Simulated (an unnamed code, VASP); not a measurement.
Te in VASP and in the unnamed code

```
CELL_PARAMETERS angstrom
0.00000 3.10313 3.10313
3.10313 0.00000 3.10313
3.10313 3.10313 0.00000
ATOMIC_POSITIONS crystal
Te 0.87500 0.87500 0.87500
Te 0.12500 0.12500 0.12500
```

Change from the starting cell: volume scaled by 0.68, LAPW.

Alike in both runs: task single point; functional PBEsol; k mesh 10 × 10 × 10; occupations fermi-dirac, width 0.1 eV; no spin polarisation.

```csv
,VASP,unnamed code
version,VASP 6.6.1,unnamed code
potentials or method,"VASP PAW PBE potentials, release 64 (Te), cutoff 520 eV","all-electron LAPW, scalar-relativistic"
```

The unnamed code gave:

* pressure (GPa): 26.5

Q: Estimate VASP's values.

A: Pressure (GPa): 26.9.

VASP's potentials were made for PBE, not for PBEsol. The unnamed code ran all-electron here, and VASP with PAW potentials.

Neither program's run includes spin-orbit coupling.

Cost of the runs:

- unnamed code: 21 s of wall time on 1 thread of an Arm Neoverse V1, started by `dft run input.yaml --threads 1 --pin off --max-ram 2048MiB --backend cpu --events-out ev --progress --plain --runs-dir out`.

Each run was timed once on a host shared with other jobs, which can slow it. A run may also have computed things that aren't shown. The unnamed code was a development build.
